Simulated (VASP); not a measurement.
# Li6I2NCl (Fm-3m) in VASP: single point with PBEsol

Aim: the single point of Li6I2NCl with PBEsol.

Program: VASP 6.6.1. These are calculated values, not measurements. Logs are shortened: lines on timing, memory, paths and dates and some standing lists are left out, and cuts for length are marked.

**1. The cell of the first run**

Symmetry: Fm-3m, No. 225, cubic system. Conventional cell: a = 9.315 Å, b = 9.315 Å, c = 9.315 Å, α = 90.00°, β = 90.00°, γ = 90.00°. Cl (site symmetry m-3m) has 6 Li at 2.95 Å and 8 I at 4.03 Å within 4.1 Å. I (site symmetry -43m) has 12 Li at 3.35 Å and 4 Cl at 4.03 Å and 4 N at 4.03 Å within 4.4 Å. N (site symmetry m-3m) has 6 Li at 1.71 Å within 2.3 Å. Li (site symmetry 4mm) has 1 N at 1.71 Å within 2.3 Å.

**2. Single point, PBEsol**

POSCAR

```
Li6I2NCl
1.0
    0.0000000000      4.6574680000      4.6574680000
    4.6574680000      0.0000000000      4.6574680000
    4.6574680000      4.6574680000      0.0000000000
Cl I N Li
1 2 1 6
Direct
    0.0000000000      0.0000000000      0.0000000000
    0.7500000000      0.7500000000      0.7500000000
    0.2500000000      0.2500000000      0.2500000000
    0.5000000000      0.5000000000      0.5000000000
    0.6834000000      0.3166000000      0.6834000000
    0.6834000000      0.3166000000      0.3166000000
    0.3166000000      0.6834000000      0.3166000000
    0.3166000000      0.6834000000      0.6834000000
    0.6834000000      0.6834000000      0.3166000000
    0.3166000000      0.3166000000      0.6834000000
```

INCAR.step1

```
  PREC = Accurate
  ENCUT = 650
  EDIFF = 1E-6
  ISMEAR = -1
  SIGMA = 0.1
  LREAL = F
  LASPH = T
  NELM = 120
  ALGO = Normal
  ISIF = 2
  LWAVE = F
  LCHARG = T
  GGA = PS
  NBANDS = 33
  GGA_COMPAT = F
  NEDOS = 2001
  LORBIT = 11
```

KPOINTS.step1

```
Automatic mesh
0
Gamma
  5 5 5
```

INCAR.step2

```
  PREC = Accurate
  ENCUT = 650
  EDIFF = 1E-6
  ISMEAR = -5
  SIGMA = 0.1
  LREAL = F
  LASPH = T
  NELM = 120
  ALGO = Normal
  ISIF = 2
  LWAVE = F
  LCHARG = F
  GGA = PS
  LORBIT = 11
  NBANDS = 33
  NEDOS = 1001
  ICHARG = 11
  GGA_COMPAT = F
```

KPOINTS.step2

```
Automatic mesh
0
Gamma
  8 8 8
```

Potentials or basis: VASP PAW PBE potentials, release 64 (Cl, I, N, Li_sv).

On the command line:

```bash
> cat potpaw_PBE.64/Cl/POTCAR potpaw_PBE.64/I/POTCAR potpaw_PBE.64/N/POTCAR potpaw_PBE.64/Li_sv/POTCAR > POTCAR
> cp INCAR.step1 INCAR
> cp KPOINTS.step1 KPOINTS
> mpirun -np 1 vasp_std > vasp.out
> cp INCAR.step2 INCAR
> cp KPOINTS.step2 KPOINTS
> mpirun -np 1 vasp_std > vasp.out
```

OUTCAR:

```text
PREC = Accurate
   ENCUT = 650
   EDIFF = 1E-6
   ISMEAR = -5
   LREAL = F
   LASPH = T
   NELM = 120
   ISIF = 2
   GGA = PS
   LORBIT = 11
   ICHARG = 11

 ion  position               nearest neighbor table
   1  0.000  0.000  0.000-
   2  0.750  0.750  0.750-
   3  0.250  0.250  0.250-
   4  0.500  0.500  0.500-   5 1.71   6 1.71   7 1.71   8 1.71   9 1.71  10 1.71
   5  0.683  0.317  0.683-   4 1.71   6 2.42   8 2.42   9 2.42  10 2.42
   6  0.683  0.317  0.317-   4 1.71   5 2.42   7 2.42   9 2.42  10 2.42
   7  0.317  0.683  0.317-   4 1.71   6 2.42   8 2.42   9 2.42  10 2.42
   8  0.317  0.683  0.683-   4 1.71   5 2.42   7 2.42   9 2.42  10 2.42
   9  0.683  0.683  0.317-   4 1.71   5 2.42   6 2.42   7 2.42   8 2.42
  10  0.317  0.317  0.683-   4 1.71   5 2.42   6 2.42   7 2.42   8 2.42

  LATTYP: Found a face centered cubic cell.
 ALAT       =     9.3149360000

  Lattice vectors:

 A1 = (   0.0000000000,   4.6574680000,   4.6574680000)
 A2 = (   4.6574680000,   0.0000000000,   4.6574680000)
 A3 = (   4.6574680000,   4.6574680000,   0.0000000000)

Analysis of symmetry for initial positions (statically):
=====================================================================
 Subroutine PRICEL returns:
 Original cell was already a primitive cell.

 Routine SETGRP: Setting up the symmetry group for a
 face centered cubic supercell.

 Subroutine GETGRP returns: Found 48 space group operations
 (whereof 48 operations were pure point group operations)
 out of a pool of 48 trial point group operations.

The static configuration has the point symmetry O_h .

Analysis of symmetry for dynamics (positions and initial velocities):
=====================================================================
 Subroutine PRICEL returns:
 Original cell was already a primitive cell.

 Routine SETGRP: Setting up the symmetry group for a
 face centered cubic supercell.

 Subroutine GETGRP returns: Found 48 space group operations
 (whereof 48 operations were pure point group operations)
 out of a pool of 48 trial point group operations.

The dynamic configuration has the point symmetry O_h .

 Subroutine INISYM returns: Found 48 space group operations
 (whereof 48 operations are pure point group operations),
 and found     1 'primitive' translations

----------------------------------------------------------------------------------------

                                     Primitive cell

  volume of cell :     202.0597

  direct lattice vectors                    reciprocal lattice vectors
     0.000000000  4.657468000  4.657468000    -0.107354468  0.107354468  0.107354468
     4.657468000  0.000000000  4.657468000     0.107354468 -0.107354468  0.107354468
     4.657468000  4.657468000  0.000000000     0.107354468  0.107354468 -0.107354468

  length of vectors
     6.586654412  6.586654412  6.586654412     0.185943393  0.185943393  0.185943393

  position of ions in fractional coordinates (direct lattice)
     0.000000000  0.000000000  0.000000000
     0.750000000  0.750000000  0.750000000
     0.250000000  0.250000000  0.250000000
     0.500000000  0.500000000  0.500000000
     0.683400000  0.316600000  0.683400000
     0.683400000  0.316600000  0.316600000
     0.316600000  0.683400000  0.316600000
     0.316600000  0.683400000  0.683400000
     0.683400000  0.683400000  0.316600000
     0.316600000  0.316600000  0.683400000

  ion indices of the primitive-cell ions
   primitive index   ion index
                 1           1
                 2           2
                 3           3
                 4           4
                 5           5
                 6           6
                 7           7
                 8           8
                 9           9
                10          10

----------------------------------------------------------------------------------------

 KPOINTS: Automatic mesh

Automatic generation of k-mesh.
 Grid dimensions read from file:
 generate k-points for:    8    8    8

 Generating k-lattice:

  Cartesian coordinates                     Fractional coordinates (reciprocal lattice)
    -0.013419309  0.013419309  0.013419309     0.125000000  0.000000000  0.000000000
     0.013419309 -0.013419309  0.013419309     0.000000000  0.125000000  0.000000000
     0.013419309  0.013419309 -0.013419309     0.000000000  0.000000000  0.125000000

  Length of vectors
     0.023242924  0.023242924  0.023242924

  Shift w.r.t. Gamma in fractional coordinates (k-lattice)
     0.000000000  0.000000000  0.000000000

 TETIRR: Found     76 inequivalent tetrahedra from     3072

 Subroutine IBZKPT returns following result:
 ===========================================

 Found     29 irreducible k-points:

 Following reciprocal coordinates:
            Coordinates               Weight
  0.000000  0.000000  0.000000      1.000000
  0.125000  0.000000  0.000000      8.000000
  0.250000  0.000000  0.000000      8.000000
  0.375000  0.000000  0.000000      8.000000
  0.500000  0.000000  0.000000      4.000000
  0.125000  0.125000  0.000000      6.000000
[... 16 lines left out ...]
  0.500000  0.250000  0.125000     48.000000
 -0.375000  0.250000  0.125000     24.000000
 [... further k-points ...]
   k-points           NKPTS =     29   k-points in BZ     NKDIM =     29   number of bands    NBANDS=     33
   number of dos      NEDOS =   1001   number of ions     NIONS =     10
   total plane-waves  NPLWV = 175616
   dimension x,y,z NGX =    56 NGY =   56 NGZ =   56
   dimension x,y,z NGXF=   112 NGYF=  112 NGZF=  112
   ions per type =               1   2   1   6
   NGX,Y,Z   is equivalent  to a cutoff of  14.13, 14.13, 14.13 a.u.
   NGXF,Y,Z  is equivalent  to a cutoff of  28.27, 28.27, 28.27 a.u.
 SYSTEM =  unknown system
   PREC   = accura    normal or accurate (medium, high low for compatibility)
   ISTART =      0    job   : 0-new  1-cont  2-samecut
   ICHARG =     11    charge: 1-file 2-atom 10-const
   ISPIN  =      1    spin polarized calculation?
   LNONCOLLINEAR =      F non collinear calculations
   LSORBIT =      F    spin-orbit coupling
   LASPH  =      T    aspherical Exc in radial PAW
   ENCUT  =  650.0 eV  47.77 Ry    6.91 a.u.  13.69 13.69 13.69*2*pi/ulx,y,z
   NELM   =    120;   NELMIN=  2; NELMDL=  0     # of ELM steps
   EDIFF  = 0.1E-05   stopping-criterion for ELM
   LREAL  =      F    real-space projection
   EDIFFG = 0.1E-04   stopping-criterion for IOM
   NSW    =      0    number of steps for IOM
   IBRION =     -1    ionic relax: 0-MD 1-quasi-New 2-CG
   NFREE  =      0    steps in history (QN), initial steepest desc. (CG)
   ISIF   =      2    stress and relaxation
   ISYM   =      2    0-nonsym 1-usesym 2-fastsym
   POTIM  = 0.5000    time-step for ionic-motion
   TEBEG  =    0.0;   TEEND  =   0.0 temperature during run
   PSTRESS=    0.0 pullay stress
   NELECT =      44.0000    total number of electrons
   NUPDOWN=      -1.0000    fix difference up-down
   EMIN   =  10.00;   EMAX   =-10.00  energy-range for DOS
   EFERMI =   0.00;   METHOD = LEGACY
   ISMEAR =    -5;   SIGMA  =   0.10  broadening in eV -4-tet -1-fermi 0-gaus
   EFERMI_NEDOS =   21; number of points for ismear=-14 and -15
   IALGO  =     38    algorithm
   IMIX   =      4    mixing-type and parameters
     AMIX     =   0.40;   BMIX     =  1.00
     AMIX_MAG =   1.60;   BMIX_MAG =  1.00
  volume/ion in A,a.u.               =      20.21       136.36
  Fermi-wavevector in a.u.,A,eV,Ry     =   0.984916  1.861221 13.198460  0.970059
  Thomas-Fermi vector in A             =   2.116184
   LORBIT       =     11    0 simple, 1 ext, 2 COOP (PROOUT), +10 PAW based schemes
   GGA     = PS    functional components
   LHFCALC =     F    Hartree Fock is set to
   AEXX    =    0.0000 exact exchange contribution
   IVDW    =     0    specifies the selected vdW correction
   LEPSILON=     F    determine dielectric tensor
   LRPA    =     F    only Hartree local field effects (RPA)
 non-spin polarized calculation
 Fermi weights with tetrahedron method with Bloechl corrections
  energy-cutoff  :      650.00
  volume of cell :      202.06
 maximum number of plane-waves:      7648

 number of electron      44.0000025 magnetization

 Free energy of the ion-electron system (eV)
  ---------------------------------------------------
  ext. energy  EPLUGINS =         0.00000000
  ---------------------------------------------------
  free energy    TOTEN  =       -34.34852644 eV

  energy without entropy =      -34.34852644  energy(sigma->0) =      -34.34852644

 E-fermi :   1.3057     XC(G=0):  -8.0766

 val. band max:        1.3011879579   @ k =   0.0000   0.0000   0.0000
 cond. band min:       4.2944549598   @ k =   0.0000   0.0000   0.0000
 fundamental gap:      2.9932670018
 Fermi energy:         1.3057325438

 k-point     1 :       0.0000    0.0000    0.0000
  band No.  band energies     occupation
      1     -42.2193      2.00000
      2     -42.1291      2.00000
      3     -42.1291      2.00000
      4     -42.1291      2.00000
      5     -42.0866      2.00000
      6     -42.0866      2.00000
[... 25 lines left out ...]
     32      10.3235      0.00000
     33      10.3249      0.00000

 k-point     2 :       0.1250    0.0000    0.0000
  band No.  band energies     occupation
      1     -42.2192      2.00000
      2     -42.1291      2.00000
      3     -42.1291      2.00000
      4     -42.1291      2.00000
      5     -42.0866      2.00000
      6     -42.0866      2.00000
[... 784 lines left out ...]
 k-point    24 :      -0.3750    0.2500    0.1250
  band No.  band energies     occupation
      1     -42.2191      2.00000
      2     -42.1292      2.00000
      3     -42.1291      2.00000
      4     -42.1290      2.00000
      5     -42.0867      2.00000
      6     -42.0866      2.00000
[... 25 lines left out ...]
     32       7.8494      0.00000
     33       8.7041      0.00000

 [... further k-points ...]
[... 5 lines left out ...]
  --------------------------------------------------------------------------------------
  -------------------------------------------------------------------------------------
  Total        3.8952225      3.8952225      3.8952225      0.0000000      0.0000000     -0.0000000
  in kB       30.8861103     30.8861103     30.8861103      0.0000000      0.0000000     -0.0000000
  external PRESSURE =      30.8861103 kB  Pullay stress =       0.0000000 kB

 VOLUME and BASIS-vectors are now :
 -----------------------------------------------------------------------------
  energy-cutoff  :      650.00
  volume of cell :      202.06
      direct lattice vectors                 reciprocal lattice vectors
     0.000000000  4.657468000  4.657468000    -0.107354468  0.107354468  0.107354468
     4.657468000  0.000000000  4.657468000     0.107354468 -0.107354468  0.107354468
     4.657468000  4.657468000  0.000000000     0.107354468  0.107354468 -0.107354468

 POSITION                                       TOTAL-FORCE (eV/Angst)
 -----------------------------------------------------------------------------------
      0.00000      0.00000      0.00000        -0.000000     -0.000000     -0.000000
      6.98620      6.98620      6.98620        -0.000000      0.000000     -0.000000
      2.32873      2.32873      2.32873        -0.000000     -0.000000     -0.000000
      4.65747      4.65747      4.65747        -0.000000     -0.000000     -0.000000
      4.65747      6.36583      4.65747        -0.000000      2.712813     -0.000000
      2.94911      4.65747      4.65747        -2.712813     -0.000000     -0.000000
      4.65747      2.94911      4.65747        -0.000000     -2.712813     -0.000000
      6.36583      4.65747      4.65747         2.712813     -0.000000     -0.000000
      4.65747      4.65747      6.36583        -0.000000     -0.000000      2.712813
      4.65747      4.65747      2.94911        -0.000000     -0.000000     -2.712813
 -----------------------------------------------------------------------------------
    total drift:                                0.000000      0.000000      0.000000

  FREE ENERGIE OF THE ION-ELECTRON SYSTEM (eV)
  ---------------------------------------------------
  free  energy   TOTEN  =       -34.3485264398 eV

  energy  without entropy=      -34.3485264398  energy(sigma->0) =      -34.34852644

 total charge

# of ion       s       p       d       tot
------------------------------------------
    1        1.583   3.493   0.000   5.076
    2        1.499   2.791   0.006   4.296
    3        1.499   2.791   0.006   4.296
    4        1.242   2.596   0.000   3.838
    5        2.040   0.097   0.000   2.138
    6        2.040   0.097   0.000   2.138
    7        2.040   0.097   0.000   2.138
    8        2.040   0.097   0.000   2.138
    9        2.040   0.097   0.000   2.138
   10        2.040   0.097   0.000   2.138
--------------------------------------------------
tot         18.065  12.257   0.011  30.332
```

It took 6.1 min on 1 thread of Intel Xeon (Emerald Rapids), shared host; peak memory 0.56 GiB.

Results:

```yaml
Valence_electrons_inside_the_program's_atomic_spheres: Cl 5.08; I 4.30; N 3.84; Li 2.14
```

Caveat: the PAW data sets were made with another functional, which shifts forces and pressure a little; spin-orbit coupling is left out, which moves the levels of the heavy elements.
